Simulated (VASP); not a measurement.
TaN: single point with PBE

TaN:

```
Ta N
1.0
     3.06617    0.00000    0.00000
    -1.53308    2.65538    0.00000
     0.00000    0.00000    3.05851
Ta N
1 1
Direct
  0.66667 0.33333 0.00000
  0.00000 0.00000 0.50000
```

This cell differs from its parent crystal: P replaced by N, lengths x 0.922, strained.

```
Program             : VASP 6.6.1
Task                : single point
Functional          : PBE
Potentials or basis : VASP PAW PBE potentials, release 64 (Ta_pv, N)
Cutoff              : 600 eV
k mesh              : 15 × 15 × 14
Occupations         : gaussian, width 0.1 eV
Spin                : no spin polarisation
```

```
Pressure               : -33.2 GPa
Band gap on the k mesh : zero (band 8 reaches 6.93 eV, above the bottom of band 9 at 6.71 eV)
```

Stress tensor (GPa, compression positive):
```
-29.64   0.00   0.00
  0.00 -29.64   0.00
  0.00   0.00 -40.42
```

Levels at points of the mesh, in eV from the Fermi level:
```csv
k point,band 4,band 5,band 6,band 7,band 8,band 9,band 10,band 11,band 12,band 13
"(0.00, 0.00, 0.00)",-16.68,-3.84,-3.84,-3.66,-2.80,1.30,2.88,2.88,3.20,3.20
"(0.00, 0.00, 0.50)",-14.78,-8.48,-3.14,-3.14,-0.09,-0.09,1.78,2.98,2.98,7.06
```

It took 32 s on 1 thread of Intel Xeon 6975P-C, with other jobs on the host, peak memory 0.22 GiB.

Caveat: the cell differs from its parent crystal (P replaced by N, lengths x 0.922, strained); spin-orbit coupling is left out, which moves the levels of the heavy elements.
